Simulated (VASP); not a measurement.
# B2C (I4_1/amd) in VASP: a series of runs

The runs below take B2C through relaxation of cell and atoms, single point, with PBE.

Program: VASP 6.6.1. These are calculated values, not measurements. Logs are shortened: lines on timing, memory, paths and dates and some standing lists are left out, and cuts for length are marked.

### Step 1. The cell of the first run

It takes space group I4_1/amd (No. 141, tetragonal). The conventional cell has a = 2.795 Å, b = 2.795 Å, c = 12.445 Å, α = 90.00°, β = 90.00°, γ = 90.00°. Within 2.3 Å of B (site symmetry 2mm) lie 2 C at 1.74 Å and 2 B at 1.74 Å. Within 2.3 Å of C (site symmetry -4m2) lie 4 B at 1.74 Å.

### Step 2. Relaxation of cell and atoms, PBE

Contents of INCAR:

```
SYSTEM = B2C
PREC = Accurate
ENCUT = 600
EDIFF = 1E-6
ISMEAR = 0
SIGMA = 0.2
LREAL = .FALSE.
LASPH = .TRUE.
NELM = 60
ALGO = Normal
ISIF = 3
LWAVE = .FALSE.
LCHARG = .FALSE.
GGA = PE
IBRION = 2
NSW = 36
EDIFFG = -0.08
```

Contents of KPOINTS:

```
regular mesh
0
G
  8 8 8
  0 0 0
```

Contents of POSCAR:

```
B2C
1.0
   -1.3973763300      1.3973763300      6.2222794900
    1.3973763300     -1.3973763300      6.2222794900
    1.3973763300      1.3973763300     -6.2222794900
B C
4 2
Direct
    0.4167000000      0.9167000000      0.5000000000
    0.0833000000      0.5833000000      0.5000000000
    0.3333000000      0.3333000000      0.0000000000
    0.6667000000      0.6667000000      0.0000000000
    0.0000000000      0.0000000000      0.0000000000
    0.7500000000      0.2500000000      0.5000000000
```

Potentials or basis: VASP PAW PBE potentials, release 64 (B, C).

Launch:

```console
cat potpaw_PBE.64/B/POTCAR potpaw_PBE.64/C/POTCAR > POTCAR
mpirun -np 1 vasp_std > vasp.out
```

OUTCAR:

```text
SYSTEM = B2C
   PREC = Accurate
   ENCUT = 600
   EDIFF = 1E-6
   ISMEAR = 0
   LREAL = .FALSE.
   LASPH = .TRUE.
   NELM = 60
   ISIF = 3
   GGA = PE
   IBRION = 2
   NSW = 36
   EDIFFG = -0.08

 ion  position               nearest neighbor table
   1  0.417  0.917  0.500-   5 1.74   5 1.74   3 1.74   3 1.74
   2  0.083  0.583  0.500-   5 1.74   5 1.74   4 1.74   4 1.74
   3  0.333  0.333  0.000-   6 1.74   6 1.74   1 1.74   1 1.74
   4  0.667  0.667  0.000-   6 1.74   6 1.74   2 1.74   2 1.74
   5  0.000  0.000  0.000-   2 1.74   1 1.74   2 1.74   1 1.74
   6  0.750  0.250  0.500-   3 1.74   4 1.74   3 1.74   4 1.74

  LATTYP: Found a body centered tetragonal cell.
 ALAT       =     2.7947526600
 C/A-ratio  =     4.4528301764

  Lattice vectors:

 A1 = (  -1.3973763300,   1.3973763300,   6.2222794900)
 A2 = (   1.3973763300,  -1.3973763300,   6.2222794900)
 A3 = (   1.3973763300,   1.3973763300,  -6.2222794900)

Analysis of symmetry for initial positions (statically):
=====================================================================
 Subroutine PRICEL returns:
 Original cell was already a primitive cell.

 Routine SETGRP: Setting up the symmetry group for a
 body centered tetragonal supercell.

 Subroutine GETGRP returns: Found 16 space group operations
 (whereof  8 operations were pure point group operations)
 out of a pool of 16 trial point group operations.

The static configuration has the point symmetry D_2d.
 The point group associated with its full space group is D_4h.

Analysis of symmetry for dynamics (positions and initial velocities):
=====================================================================
 Subroutine PRICEL returns:
 Original cell was already a primitive cell.

 Routine SETGRP: Setting up the symmetry group for a
 body centered tetragonal supercell.

 Subroutine GETGRP returns: Found 16 space group operations
 (whereof  8 operations were pure point group operations)
 out of a pool of 16 trial point group operations.

The dynamic configuration has the point symmetry D_2d.
 The point group associated with its full space group is D_4h.

 Subroutine INISYM returns: Found 16 space group operations
 (whereof  8 operations are pure point group operations),
 and found     1 'primitive' translations

----------------------------------------------------------------------------------------

                                     Primitive cell

  volume of cell :      48.6000

  direct lattice vectors                    reciprocal lattice vectors
    -1.397376330  1.397376330  6.222279490     0.000000000  0.357813417  0.080356403
     1.397376330 -1.397376330  6.222279490     0.357813417  0.000000000  0.080356403
     1.397376330  1.397376330 -6.222279490     0.357813417  0.357813417  0.000000000

  length of vectors
     6.528559050  6.528559050  6.528559050     0.366725501  0.366725501  0.506024588

  position of ions in fractional coordinates (direct lattice)
     0.416700000  0.916700000  0.500000000
     0.083300000  0.583300000  0.500000000
     0.333300000  0.333300000  0.000000000
     0.666700000  0.666700000  0.000000000
     0.000000000  0.000000000  0.000000000
     0.750000000  0.250000000  0.500000000

  ion indices of the primitive-cell ions
   primitive index   ion index
                 1           1
                 2           2
                 3           3
                 4           4
                 5           5
                 6           6

----------------------------------------------------------------------------------------

 KPOINTS: regular mesh

Automatic generation of k-mesh.
 Grid dimensions read from file:
 generate k-points for:    8    8    8

 Generating k-lattice:

  Cartesian coordinates                     Fractional coordinates (reciprocal lattice)
     0.000000000  0.044726677  0.010044550     0.125000000  0.000000000  0.000000000
     0.044726677  0.000000000  0.010044550     0.000000000  0.125000000  0.000000000
     0.044726677  0.044726677  0.000000000     0.000000000  0.000000000  0.125000000

  Length of vectors
     0.045840688  0.045840688  0.063253073

  Shift w.r.t. Gamma in fractional coordinates (k-lattice)
     0.000000000  0.000000000  0.000000000

 Subroutine IBZKPT returns following result:
 ===========================================

 Found     59 irreducible k-points:

 Following reciprocal coordinates:
            Coordinates               Weight
  0.000000  0.000000  0.000000      1.000000
  0.125000 -0.000000  0.000000      8.000000
  0.250000 -0.000000  0.000000      8.000000
  0.375000 -0.000000  0.000000      8.000000
  0.500000 -0.000000  0.000000      4.000000
  0.125000  0.125000  0.000000      8.000000
[... 16 lines left out ...]
  0.250000  0.125000  0.125000     16.000000
  0.375000  0.125000  0.125000      8.000000
 [... further k-points ...]
   k-points           NKPTS =     59   k-points in BZ     NKDIM =     59   number of bands    NBANDS=     14
   number of dos      NEDOS =    301   number of ions     NIONS =      6
   total plane-waves  NPLWV = 157464
   dimension x,y,z NGX =    54 NGY =   54 NGZ =   54
   dimension x,y,z NGXF=   108 NGYF=  108 NGZF=  108
   ions per type =               4   2
   NGX,Y,Z   is equivalent  to a cutoff of  13.75, 13.75, 13.75 a.u.
   NGXF,Y,Z  is equivalent  to a cutoff of  27.50, 27.50, 27.50 a.u.
 SYSTEM =  B2C
   PREC   = accura    normal or accurate (medium, high low for compatibility)
   ISTART =      0    job   : 0-new  1-cont  2-samecut
   ICHARG =      2    charge: 1-file 2-atom 10-const
   ISPIN  =      1    spin polarized calculation?
   LNONCOLLINEAR =      F non collinear calculations
   LSORBIT =      F    spin-orbit coupling
   LASPH  =      T    aspherical Exc in radial PAW
   ENCUT  =  600.0 eV  44.10 Ry    6.64 a.u.  13.04 13.04 13.04*2*pi/ulx,y,z
   NELM   =     60;   NELMIN=  2; NELMDL= -5     # of ELM steps
   EDIFF  = 0.1E-05   stopping-criterion for ELM
   LREAL  =      F    real-space projection
   EDIFFG = -.8E-01   stopping-criterion for IOM
   NSW    =     36    number of steps for IOM
   IBRION =      2    ionic relax: 0-MD 1-quasi-New 2-CG
   NFREE  =      1    steps in history (QN), initial steepest desc. (CG)
   ISIF   =      3    stress and relaxation
   ISYM   =      2    0-nonsym 1-usesym 2-fastsym
   POTIM  = 0.5000    time-step for ionic-motion
   TEBEG  =    0.0;   TEEND  =   0.0 temperature during run
   PSTRESS=    0.0 pullay stress
   NELECT =      20.0000    total number of electrons
   NUPDOWN=      -1.0000    fix difference up-down
   EMIN   =  10.00;   EMAX   =-10.00  energy-range for DOS
   EFERMI =   0.00;   METHOD = LEGACY
   ISMEAR =     0;   SIGMA  =   0.20  broadening in eV -4-tet -1-fermi 0-gaus
   EFERMI_NEDOS =   21; number of points for ismear=-14 and -15
   IALGO  =     38    algorithm
   IMIX   =      4    mixing-type and parameters
     AMIX     =   0.40;   BMIX     =  1.00
     AMIX_MAG =   1.60;   BMIX_MAG =  1.00
  volume/ion in A,a.u.               =       8.10        54.66
  Fermi-wavevector in a.u.,A,eV,Ry     =   1.217697  2.301115 20.174544  1.482787
  Thomas-Fermi vector in A             =   2.353009
   LORBIT       =      0    0 simple, 1 ext, 2 COOP (PROOUT), +10 PAW based schemes
   GGA     = PE    functional components
   LHFCALC =     F    Hartree Fock is set to
   AEXX    =    0.0000 exact exchange contribution
   IVDW    =     0    specifies the selected vdW correction
   LEPSILON=     F    determine dielectric tensor
   LRPA    =     F    only Hartree local field effects (RPA)
 conjugate gradient relaxation of ions
 non-spin polarized calculation
 Gauss-broadening in eV      SIGMA  =   0.20
  energy-cutoff  :      600.00
  volume of cell :       48.60
 maximum number of plane-waves:      1641
 NGX is ok and might be reduce to    54

--------------------------------------- Ionic step        1  -------------------------------------------

 number of electron      20.0000000 magnetization

 Free energy of the ion-electron system (eV)
  ---------------------------------------------------
  ext. energy  EPLUGINS =         0.00000000
  ---------------------------------------------------
  free energy    TOTEN  =       -40.73244035 eV

  energy without entropy =      -40.67644253  energy(sigma->0) =      -40.70444144

------------------------ aborting loop because EDIFF is reached ----------------------------------------

  FORCE on cell =-STRESS in cart. coord.  units (eV):
  Direction    XX          YY          ZZ          XY          YZ          ZX
  --------------------------------------------------------------------------------------
  -------------------------------------------------------------------------------------
  Total       -5.9830580     -5.9830580     -7.8786574      0.0000000     -0.0000000      0.0000000
  in kB     -197.2411485   -197.2411485   -259.7326379      0.0000000     -0.0000000      0.0000000
  external PRESSURE =    -218.0716449 kB  Pullay stress =       0.0000000 kB
[... 225 lines left out ...]
  energy  without entropy=      -43.2915181615  energy(sigma->0) =      -43.29916458

--------------------------------------- Ionic step        7  -------------------------------------------

 number of electron      20.0000000 magnetization

 Free energy of the ion-electron system (eV)
  ---------------------------------------------------
  ext. energy  EPLUGINS =         0.00000000
  ---------------------------------------------------
  free energy    TOTEN  =       -43.32966464 eV

  energy without entropy =      -43.31514679  energy(sigma->0) =      -43.32240571

 E-fermi :   5.5813     XC(G=0): -11.7283

 val. band max:        5.5023631530   @ k =  -0.3750  -0.3750   0.2500
 cond. band min:       5.7753263096   @ k =  -0.2500   0.2500   0.1250
 fundamental gap:      0.2729631566
 Fermi energy:         5.5812553202

 k-point     1 :       0.0000    0.0000    0.0000
  band No.  band energies     occupation
      1     -10.5201      2.00000
      2      -8.7190      2.00000
      3      -4.6540      2.00000
      4       2.1466      2.00000
      5       2.2029      2.00000
      6       2.2029      2.00000
      7       2.5409      2.00000
      8       2.5409      2.00000
      9       3.0354      2.00000
     10       9.0046      0.00000
     11      10.1303      0.00000
     12      10.1303      0.00000
     13      11.0312      0.00000
     14      11.9810      0.00000
[... 375 lines left out ...]
 k-point    24 :       0.3750    0.1250    0.1250
  band No.  band energies     occupation
      1      -6.8701      2.00000
      2      -6.2805      2.00000
      3      -3.7958      2.00000
      4      -2.7354      2.00000
      5       0.3604      2.00000
      6       0.4387      2.00000
      7       1.1447      2.00000
      8       1.2873      2.00000
      9       2.8833      2.00000
     10       3.9712      2.00000
     11       4.6978      2.00000
     12       6.0325      0.00142
     13      11.2442      0.00000
     14      13.4416      0.00000

 [... further k-points ...]

------------------------ aborting loop because EDIFF is reached ----------------------------------------

  FORCE on cell =-STRESS in cart. coord.  units (eV):
  Direction    XX          YY          ZZ          XY          YZ          ZX
  --------------------------------------------------------------------------------------
  -------------------------------------------------------------------------------------
  Total       -0.0502260     -0.0502260      0.1091699      0.0000000      0.0000000      0.0000000
  in kB       -1.8240728     -1.8240728      3.9647537      0.0000000      0.0000000      0.0000000
  external PRESSURE =       0.1055360 kB  Pullay stress =       0.0000000 kB
[... 21 lines left out ...]
  FREE ENERGIE OF THE ION-ELECTRON SYSTEM (eV)
  ---------------------------------------------------
  free  energy   TOTEN  =       -43.3296646352 eV

  energy  without entropy=      -43.3151467936  energy(sigma->0) =      -43.32240571

 reached required accuracy - stopping structural energy minimisation
```

Run time: 25 min. Hardware: 1 thread of AMD EPYC 7R43 (Zen 3), shared host; peak memory 0.35 GiB.

Results:

* Free energy: -43.3297 eV
* Relaxed volume: 7.35 Å³/atom
* Relaxed cell: a = 6.188 Å, b = 6.188 Å, c = 6.188 Å, α = 154.42°, β = 154.42°, γ = 36.49°
* Space group after relaxing (to 0.1 Å): I4_1/amd (No. 141)
* Energy gained by relaxing: 432.9 meV/atom
* Ionic steps: 7
* Pressure after relaxing: 0.0 GPa
* Band gap on the k mesh: zero (bands 10 and 11 overlap by 5.71 eV)

Stress tensor (GPa, compression positive):
```
-0.18  0.00  0.00
 0.00 -0.18  0.00
 0.00  0.00  0.40
```

The path:
| step | energy change (eV) | largest force (eV/Å) | pressure (GPa) | volume (Å³) |
| --- | --- | --- | --- | --- |
| 1 | 0.0000 | 3.6690 | -21.81 | 48.60 |
| 2 | -2.3286 | 1.1929 | 15.81 | 41.25 |
| 3 | -2.3307 | 0.9409 | 18.33 | 40.97 |
| 4 | -2.4952 | 1.1308 | 2.27 | 44.27 |
| 5 | -2.5613 | 0.4810 | 7.41 | 43.05 |
| 6 | -2.5744 | 0.3651 | -5.44 | 45.00 |
| 7 | -2.5972 | 0.0016 | 0.01 | 44.12 |

Final structure:
```yaml
crystal:
  lattice:
    - [-1.36989, 1.36989, 5.87714]
    - [1.36989, -1.36989, 5.87714]
    - [1.36989, 1.36989, -5.87714]
  atoms:
    - { symbol: B, position: [0.43513, 0.93513, 0.50000] }
    - { symbol: B, position: [0.06487, 0.56487, 0.50000] }
    - { symbol: B, position: [0.31487, 0.31487, 0.00000] }
    - { symbol: B, position: [0.68513, 0.68513, 0.00000] }
    - { symbol: C, position: [0.00000, 0.00000, 0.00000] }
    - { symbol: C, position: [0.75000, 0.25000, 0.50000] }
```

Levels at points of the mesh, in eV from the Fermi level:
```tsv
k point	band 7	band 8	band 9	band 10	band 11	band 12	band 13	band 14
(0.00, 0.00, 0.00)	-3.04	-3.04	-2.55	3.42	4.55	4.55	5.45	6.40
(0.50, 0.00, 0.00)	-2.91	-1.98	-1.88	-0.50	1.04	3.42	8.32	8.52
(0.50, 0.50, 0.00)	-4.16	-4.16	-3.86	-3.86	-1.74	-1.74	5.23	5.23
(0.50, 0.50, 0.50)	-2.50	-2.50	1.39	1.39	3.74	3.74	5.95	5.95
```

[end of part 1 of 3]

The gap in the log of VASP goes by the Fermi energy; the results here count the filled bands.